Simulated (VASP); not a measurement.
Input of a VASP 6.6.1 run:

The input POSCAR:

```
Sc2Al
1.0
    4.8975982271     -0.0366055545     -0.0507007564
   -2.4805004536      4.2613745402      0.0154381728
   -0.0638490692     -0.0144138432      6.1747536439
Sc Al
4 2
Direct
    0.0011442837     -0.0220988435     -0.0005929822
    0.0200119774      0.0055233594      0.4920684052
    0.3284685611      0.6788900254      0.7567703594
    0.6601932642      0.3298386481      0.2615353841
    0.3262094397      0.6574383080      0.2443870971
    0.6627271114      0.3065041705      0.7347099420
```

The input INCAR.step1:

```
SYSTEM = Sc2Al
  PREC = Accurate
  ENCUT = 550
  ISMEAR = 0
  SIGMA = 0.1
  LREAL = .False.
  LASPH = .True.
  NELM = 120
  NBANDS = 34
  GGA = PE
  ALGO = Normal
  EDIFF = 1E-5
  LWAVE = .True.
  LCHARG = .False.
  GGA_COMPAT = .False.
```

Contents of INCAR.step2:

```
SYSTEM = Sc2Al
  PREC = Accurate
  ENCUT = 550
  EDIFF = 1E-6
  ISMEAR = 0
  SIGMA = 0.1
  LREAL = .False.
  LASPH = .True.
  NELM = 120
  ALGO = Normal
  ISIF = 2
  LWAVE = .False.
  LCHARG = .False.
  METAGGA = R2SCAN
  LMIXTAU = .True.
  NBANDS = 34
  ISTART = 1
  GGA_COMPAT = .False.
```

The input KPOINTS:

```
Automatic mesh
0
Gamma
  2 2 1
  0 0 0
```

Potentials or basis: VASP PAW PBE potentials, release 64 (Sc_sv, Al).

Run with:

```bash
$ cat potpaw_PBE.64/Sc_sv/POTCAR potpaw_PBE.64/Al/POTCAR > POTCAR
$ cp INCAR.step1 INCAR
$ mpirun -np 1 vasp_std > vasp.out
$ cp INCAR.step2 INCAR
$ mpirun -np 1 vasp_std > vasp.out
```

Predict the pressure.

1.7 GPa.

Estimate the largest force.

1.168 eV/Å.

Stress tensor (GPa, compression positive):
```
0.02 1.47 1.01
1.47 1.26 0.13
1.01 0.13 3.96
```

Caveat: the k points lie up to 1.02 Å⁻¹ apart, too coarse for converged energies, forces and pressures; the PAW data sets were made with another functional, which shifts forces and pressure a little.

Time and hardware: a run of the r2SCAN single point behind this (6 atoms in its input) took 68 s on one MPI rank of Intel Xeon 6975P-C (Granite Rapids). The host was shared with other jobs.
